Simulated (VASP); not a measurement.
# Pd (P6_3/mmc) in VASP: settings compared

Aim: see how the results for Pd move with the level of theory and the settings. Levels: BLYP, LDA, PBEsol. Tasks: single point.

Everything below comes from runs of VASP 6.6.1. Logs are shortened: lines on timing, memory, paths and dates and some standing lists are left out, and cuts for length are marked.

### Step 1. The cell of the first run

It takes space group P6_3/mmc (No. 194, hexagonal). Conventional cell: a = 2.763 Å, b = 2.763 Å, c = 9.118 Å, α = 90.00°, β = 90.00°, γ = 120.00°. Within 3.6 Å of Pd (site symmetry -3m) lie 12 Pd at 2.76 to 2.78 Å. Within 3.6 Å of Pd (site symmetry -6m2) lie 12 Pd at 2.76 to 2.78 Å.

This isn't the form of Pd at room conditions, which is fcc.

### Step 2. Single point, BLYP

INCAR reads:

```
PREC = Accurate
ENCUT = 500
EDIFF = 1E-6
ISMEAR = 1
SIGMA = 0.1
LREAL = F
LASPH = T
NELM = 120
ALGO = Normal
ISIF = 2
LWAVE = F
LCHARG = F
GGA = B5
ALDAX = 1.0
AGGAX = 1.0
AGGAC = 1.0
ALDAC = 0.0
NBANDS = 28
GGA_COMPAT = F
```

KPOINTS reads:

```
Automatic mesh
0
Gamma
  10 10 3
```

POSCAR reads:

```
Pd
1.0
    2.7625620000      0.0000000000      0.0000000000
   -1.3812810000      2.3924488715      0.0000000000
    0.0000000000      0.0000000000      9.1183940000
Pd
4
Direct
    0.0000000000      0.0000000000      0.0000000000
    0.3333333333      0.6666666667      0.2500000000
    0.0000000000      0.0000000000      0.5000000000
    0.6666666667      0.3333333333      0.7500000000
```

Potentials or basis: VASP PAW PBE potentials, release 64 (Pd).

Started as:

```
> cat potpaw_PBE.64/Pd/POTCAR > POTCAR
> mpirun -np 1 vasp_std > vasp.out
```

OUTCAR:

```text
PREC = Accurate
   ENCUT = 500
   EDIFF = 1E-6
   ISMEAR = 1
   LREAL = F
   LASPH = T
   NELM = 120
   ISIF = 2
   GGA = B5

 ion  position               nearest neighbor table
   1  0.000  0.000  0.000-   2 2.78   4 2.78   2 2.78   4 2.78   4 2.78   2 2.78
   2  0.333  0.667  0.250-   1 2.78   3 2.78   1 2.78   3 2.78   1 2.78   3 2.78
   3  0.000  0.000  0.500-   2 2.78   4 2.78   2 2.78   4 2.78   4 2.78   2 2.78
   4  0.667  0.333  0.750-   1 2.78   3 2.78   1 2.78   3 2.78   1 2.78   3 2.78

  LATTYP: Found a hexagonal cell.
 ALAT       =     2.7625620000
 C/A-ratio  =     3.3007020295

  Lattice vectors:

 A1 = (   2.7625620000,   0.0000000000,   0.0000000000)
 A2 = (  -1.3812810000,   2.3924488715,   0.0000000000)
 A3 = (   0.0000000000,   0.0000000000,   9.1183940000)

Analysis of symmetry for initial positions (statically):
=====================================================================
 Subroutine PRICEL returns:
 Original cell was already a primitive cell.

 Routine SETGRP: Setting up the symmetry group for a
 hexagonal supercell.

 Subroutine GETGRP returns: Found 24 space group operations
 (whereof 12 operations were pure point group operations)
 out of a pool of 24 trial point group operations.

The static configuration has the point symmetry D_3d.
 The point group associated with its full space group is D_6h.

Analysis of symmetry for dynamics (positions and initial velocities):
=====================================================================
 Subroutine PRICEL returns:
 Original cell was already a primitive cell.

 Routine SETGRP: Setting up the symmetry group for a
 hexagonal supercell.

 Subroutine GETGRP returns: Found 24 space group operations
 (whereof 12 operations were pure point group operations)
 out of a pool of 24 trial point group operations.

The dynamic configuration has the point symmetry D_3d.
 The point group associated with its full space group is D_6h.

 Subroutine INISYM returns: Found 24 space group operations
 (whereof 12 operations are pure point group operations),
 and found     1 'primitive' translations

----------------------------------------------------------------------------------------

                                     Primitive cell

  volume of cell :      60.2661

  direct lattice vectors                    reciprocal lattice vectors
     2.762562000  0.000000000  0.000000000     0.361982826  0.208990882  0.000000000
    -1.381281000  2.392448872  0.000000000     0.000000000  0.417981764  0.000000000
     0.000000000  0.000000000  9.118394000     0.000000000  0.000000000  0.109668435

  length of vectors
     2.762562000  2.762562000  9.118394000     0.417981764  0.417981764  0.109668435

  position of ions in fractional coordinates (direct lattice)
     0.000000000  0.000000000  0.000000000
     0.333333333  0.666666667  0.250000000
     0.000000000  0.000000000  0.500000000
     0.666666667  0.333333333  0.750000000

  ion indices of the primitive-cell ions
   primitive index   ion index
                 1           1
                 2           2
                 3           3
                 4           4

----------------------------------------------------------------------------------------

 KPOINTS: Automatic mesh

Automatic generation of k-mesh.
 Grid dimensions read from file:
 generate k-points for:   10   10    3

 Generating k-lattice:

  Cartesian coordinates                     Fractional coordinates (reciprocal lattice)
     0.036198283  0.020899088  0.000000000     0.100000000  0.000000000  0.000000000
     0.000000000  0.041798176  0.000000000     0.000000000  0.100000000  0.000000000
     0.000000000  0.000000000  0.036556145     0.000000000  0.000000000  0.333333333

  Length of vectors
     0.041798176  0.041798176  0.036556145

  Shift w.r.t. Gamma in fractional coordinates (k-lattice)
     0.000000000  0.000000000  0.000000000

 Subroutine IBZKPT returns following result:
 ===========================================

 Found     28 irreducible k-points:

 Following reciprocal coordinates:
            Coordinates               Weight
  0.000000  0.000000  0.000000      1.000000
  0.100000  0.000000  0.000000      6.000000
  0.200000  0.000000  0.000000      6.000000
  0.300000  0.000000  0.000000      6.000000
  0.400000  0.000000  0.000000      6.000000
  0.500000  0.000000  0.000000      3.000000
[... 16 lines left out ...]
  0.300000  0.100000  0.333333     24.000000
  0.400000  0.100000  0.333333     24.000000
 [... further k-points ...]
   k-points           NKPTS =     28   k-points in BZ     NKDIM =     28   number of bands    NBANDS=     28
   number of dos      NEDOS =    301   number of ions     NIONS =      4
   total plane-waves  NPLWV =  28000
   dimension x,y,z NGX =    20 NGY =   20 NGZ =   70
   dimension x,y,z NGXF=    40 NGYF=   40 NGZF=  140
   ions per type =               4
   NGX,Y,Z   is equivalent  to a cutoff of  12.04, 12.04, 12.76 a.u.
   NGXF,Y,Z  is equivalent  to a cutoff of  24.07, 24.07, 25.52 a.u.
 SYSTEM =  unknown system
   PREC   = accura    normal or accurate (medium, high low for compatibility)
   ISTART =      0    job   : 0-new  1-cont  2-samecut
   ICHARG =      2    charge: 1-file 2-atom 10-const
   ISPIN  =      1    spin polarized calculation?
   LNONCOLLINEAR =      F non collinear calculations
   LSORBIT =      F    spin-orbit coupling
   LASPH  =      T    aspherical Exc in radial PAW
   ENCUT  =  500.0 eV  36.75 Ry    6.06 a.u.   5.04  5.04 16.62*2*pi/ulx,y,z
   NELM   =    120;   NELMIN=  2; NELMDL= -5     # of ELM steps
   EDIFF  = 0.1E-05   stopping-criterion for ELM
   LREAL  =      F    real-space projection
   EDIFFG = 0.1E-04   stopping-criterion for IOM
   NSW    =      0    number of steps for IOM
   IBRION =     -1    ionic relax: 0-MD 1-quasi-New 2-CG
   NFREE  =      0    steps in history (QN), initial steepest desc. (CG)
   ISIF   =      2    stress and relaxation
   ISYM   =      2    0-nonsym 1-usesym 2-fastsym
   POTIM  = 0.5000    time-step for ionic-motion
   TEBEG  =    0.0;   TEEND  =   0.0 temperature during run
   PSTRESS=    0.0 pullay stress
   NELECT =      40.0000    total number of electrons
   NUPDOWN=      -1.0000    fix difference up-down
   EMIN   =  10.00;   EMAX   =-10.00  energy-range for DOS
   EFERMI =   0.00;   METHOD = LEGACY
   ISMEAR =     1;   SIGMA  =   0.10  broadening in eV -4-tet -1-fermi 0-gaus
   EFERMI_NEDOS =   21; number of points for ismear=-14 and -15
   IALGO  =     38    algorithm
   IMIX   =      4    mixing-type and parameters
     AMIX     =   0.40;   BMIX     =  1.00
     AMIX_MAG =   1.60;   BMIX_MAG =  1.00
  volume/ion in A,a.u.               =      15.07       101.67
  Fermi-wavevector in a.u.,A,eV,Ry     =   1.428029  2.698584 27.745924  2.039268
  Thomas-Fermi vector in A             =   2.548135
   LORBIT       =      0    0 simple, 1 ext, 2 COOP (PROOUT), +10 PAW based schemes
   GGA     = B5    functional components
   LHFCALC =     F    Hartree Fock is set to
   AEXX    =    0.0000 exact exchange contribution
   IVDW    =     0    specifies the selected vdW correction
   LEPSILON=     F    determine dielectric tensor
   LRPA    =     F    only Hartree local field effects (RPA)
 non-spin polarized calculation
 Methfessel and Paxton  Order N= 1 SIGMA  =   0.10
  energy-cutoff  :      500.00
  volume of cell :       60.27
 maximum number of plane-waves:      1546
   NGX = 11   NGY = 11   NGZ = 33

 number of electron      40.0000005 magnetization

 Free energy of the ion-electron system (eV)
  ---------------------------------------------------
  ext. energy  EPLUGINS =         0.00000000
  ---------------------------------------------------
  free energy    TOTEN  =       -17.27613542 eV

  energy without entropy =      -17.27401591  energy(sigma->0) =      -17.27542891

 E-fermi :   9.9546     XC(G=0): -12.4145

 val. band max:        9.9501092294   @ k =   0.4000   0.1000   0.3333
 cond. band min:       9.9550452122   @ k =   0.5000   0.0000   0.0000
 fundamental gap:      0.0049359828
 Fermi energy:         9.9546348665

 k-point     1 :       0.0000    0.0000    0.0000
  band No.  band energies     occupation
      1       3.1243      2.00000
      2       4.7219      2.00000
      3       4.7275      2.00000
      4       4.8514      2.00000
      5       7.1394      2.00000
      6       7.1689      2.00000
[... 20 lines left out ...]
     27      24.3226      0.00000
     28      27.2497      0.00000

 k-point     2 :       0.1000    0.0000    0.0000
  band No.  band energies     occupation
      1       3.4411      2.00000
      2       5.0040      2.00000
      3       5.0143      2.00000
      4       5.0789      2.00000
      5       6.7878      2.00000
      6       6.9790      2.00000
[... 20 lines left out ...]
     27      24.5120      0.00000
     28      27.3004      0.00000

 k-point     3 :       0.2000    0.0000    0.0000
  band No.  band energies     occupation
      1       4.2769      2.00000
      2       5.4242      2.00000
      3       5.5510      2.00000
      4       5.6669      2.00000
      5       6.3113      2.00000
      6       6.5122      2.00000
[... 20 lines left out ...]
     27      24.9953      0.00000
     28      25.0582      0.00000

 k-point     4 :       0.3000    0.0000    0.0000
  band No.  band energies     occupation
      1       5.0216      2.00000
      2       5.3314      2.00000
      3       5.3625      2.00000
      4       5.7312      2.00000
      5       6.1113      2.00000
      6       6.1639      2.00000
[... 578 lines left out ...]
     27      23.0857      0.00000
     28      23.8231      0.00000

 k-point    23 :       0.3000    0.1000    0.3333
  band No.  band energies     occupation
      1       5.2623      2.00000
      2       5.4325      2.00000
      3       5.4590      2.00000
      4       5.7173      2.00000
      5       5.7362      2.00000
      6       6.0011      2.00000
[... 20 lines left out ...]
     27      21.0038      0.00000
     28      22.5678      0.00000

 k-point    24 :       0.4000    0.1000    0.3333
  band No.  band energies     occupation
      1       5.1267      2.00000
      2       5.1839      2.00000
      3       5.2862      2.00000
      4       5.5230      2.00000
      5       5.6133      2.00000
      6       5.6937      2.00000
[... 20 lines left out ...]
     27      20.1202      0.00000
     28      20.9752      0.00000

 [... further k-points ...]

------------------------ aborting loop because EDIFF is reached ----------------------------------------

  FORCE on cell =-STRESS in cart. coord.  units (eV):
  Direction    XX          YY          ZZ          XY          YZ          ZX
  --------------------------------------------------------------------------------------
  -------------------------------------------------------------------------------------
  Total        5.2986258      5.2986258      5.5106031      0.0000000     -0.0000000     -0.0000000
  in kB      140.8642469    140.8642469    146.4996743      0.0000000     -0.0000000     -0.0000000
  external PRESSURE =     142.7427227 kB  Pullay stress =       0.0000000 kB

 VOLUME and BASIS-vectors are now :
 -----------------------------------------------------------------------------
  energy-cutoff  :      500.00
  volume of cell :       60.27
      direct lattice vectors                 reciprocal lattice vectors
     2.762562000  0.000000000  0.000000000     0.361982826  0.208990882  0.000000000
    -1.381281000  2.392448872  0.000000000     0.000000000  0.417981764  0.000000000
     0.000000000  0.000000000  9.118394000     0.000000000  0.000000000  0.109668435

 POSITION                                       TOTAL-FORCE (eV/Angst)
 -----------------------------------------------------------------------------------
      0.00000      0.00000      0.00000         0.000000      0.000000      0.000000
     -0.00000      1.59497      2.27960         0.000000     -0.000000     -0.000000
      0.00000      0.00000      4.55920         0.000000      0.000000      0.000000
      1.38128      0.79748      6.83880        -0.000000      0.000000      0.000000
 -----------------------------------------------------------------------------------
    total drift:                                0.000000     -0.000000      0.000000

  FREE ENERGIE OF THE ION-ELECTRON SYSTEM (eV)
  ---------------------------------------------------
  free  energy   TOTEN  =       -17.2761354155 eV

  energy  without entropy=      -17.2740159058  energy(sigma->0) =      -17.27542891
```

Run time: 46 s. Hardware: 1 thread of Intel Xeon 8481C, shared host; peak memory 0.18 GiB.

Results:

```
Free energy            : -17.2761 eV
Pressure               : 14.3 GPa
Band gap on the k mesh : zero (bands 20 and 21 overlap by 0.90 eV)
```

Levels at points of the mesh, in eV from the Fermi level:
```tsv
k point	band 18	band 19	band 20	band 21	band 22	band 23
(0.00, 0.00, 0.00)	-1.02	-1.02	-0.69	-0.69	-0.12	-0.12
(0.50, 0.00, 0.00)	0.18	0.19	0.21	1.71	2.64	3.82
```

Caveat: the cell stands under pressure; the PAW data sets were made with another functional, which shifts forces and pressure a little.

### Step 3. Single point, LDA

INCAR, as its differences from that of step 2:

```diff
@@ -12,7 +12,2 @@
 LCHARG = F
-GGA = B5
-ALDAX = 1.0
-AGGAX = 1.0
-AGGAC = 1.0
-ALDAC = 0.0
 NBANDS = 28
```

KPOINTS reads:

```
regular mesh
0
Gamma
  10 10 3
```

POSCAR is that of step 2.

Potentials or basis: VASP PAW LDA potentials, release 64 (Pd).

Started as:

```
> cat potpaw_LDA.64/Pd/POTCAR > POTCAR
> mpirun -np 1 vasp_std > vasp.out
```

Wall time 29 s (1 thread of Intel Xeon 8481C, shared host); peak memory 0.17 GiB.

Results (log left out):

```
Free energy            : -25.7972 eV
Pressure               : -11.6 GPa
Band gap on the k mesh : zero (bands 20 and 21 overlap by 0.88 eV)
```

Stress tensor (GPa, compression positive):
```
-11.89   0.00   0.00
  0.00 -11.89   0.00
  0.00   0.00 -10.90
```

Levels at points of the mesh, in eV from the Fermi level:
| k point | band 18 | band 19 | band 20 | band 21 | band 22 | band 23 |
| --- | --- | --- | --- | --- | --- | --- |
| (0.00, 0.00, 0.00) | -1.01 | -1.01 | -0.67 | -0.67 | -0.11 | -0.11 |
| (0.50, 0.00, 0.00) | 0.18 | 0.19 | 0.21 | 1.42 | 2.35 | 3.64 |

Caveat: the cell stands under tension.

### Step 4. Single point, PBEsol

INCAR reads:

```
ALGO = Normal
EDIFF = 1E-6
ENCUT = 500
GGA = PS
GGA_COMPAT = False
ISIF = 2
ISMEAR = 1
LASPH = True
LCHARG = False
LREAL = False
LWAVE = False
NBANDS = 28
NELM = 120
PREC = Accurate
SIGMA = 0.1
```

KPOINTS reads:

```
k-points
0
Gamma
  10 10 3
```

POSCAR is that of step 3.

Potentials or basis: VASP PAW PBE potentials, release 64 (Pd).

Started as:

```
> cat potpaw_PBE.64/Pd/POTCAR > POTCAR
> mpirun -np 1 vasp_std > vasp.out
```

It took 36 s on 1 thread of Intel Xeon 8481C, shared host; peak memory 0.18 GiB.

The run converged. Its results:

```yaml
Free_energy: -23.7549 eV
Pressure: -6.5 GPa
Band_gap_on_the_k_mesh: zero (bands 20 and 21 overlap by 0.88 eV)
```

Stress tensor (GPa, compression positive):
```
-6.78  0.00  0.00
 0.00 -6.78  0.00
 0.00  0.00 -5.90
```

Levels at points of the mesh, in eV from the Fermi level:
| k point | band 18 | band 19 | band 20 | band 21 | band 22 | band 23 |
| --- | --- | --- | --- | --- | --- | --- |
| (0.00, 0.00, 0.00) | -1.01 | -1.01 | -0.67 | -0.67 | -0.11 | -0.11 |
| (0.50, 0.00, 0.00) | 0.18 | 0.19 | 0.21 | 1.40 | 2.34 | 3.64 |

Caveat: the cell stands under tension; the PAW data sets were made with another functional, which shifts forces and pressure a little.

### Step 5. The runs side by side

| level | potentials or basis | gap on the mesh (eV) | pressure (GPa) |
| --- | --- | --- | --- |
| BLYP | VASP PAW PBE potentials, release 64 (Pd) | none | 14.3 |
| LDA | VASP PAW LDA potentials, release 64 (Pd) | none | -11.6 |
| PBEsol | VASP PAW PBE potentials, release 64 (Pd) | none | -6.5 |

Alike in all rows: task single point; no spin polarisation; cell as given; k mesh 10 × 10 × 3; cutoff (eV) 500; smearing methfessel-paxton 0.1 eV.

Caveats: the PAW data sets were made with another functional, which shifts forces and pressure a little (at least some runs); the cell stands under tension (at least some runs); the cell stands under pressure (at least some runs).

Total energies depend on the potentials used, so only differences within one code and one set of settings carry meaning.
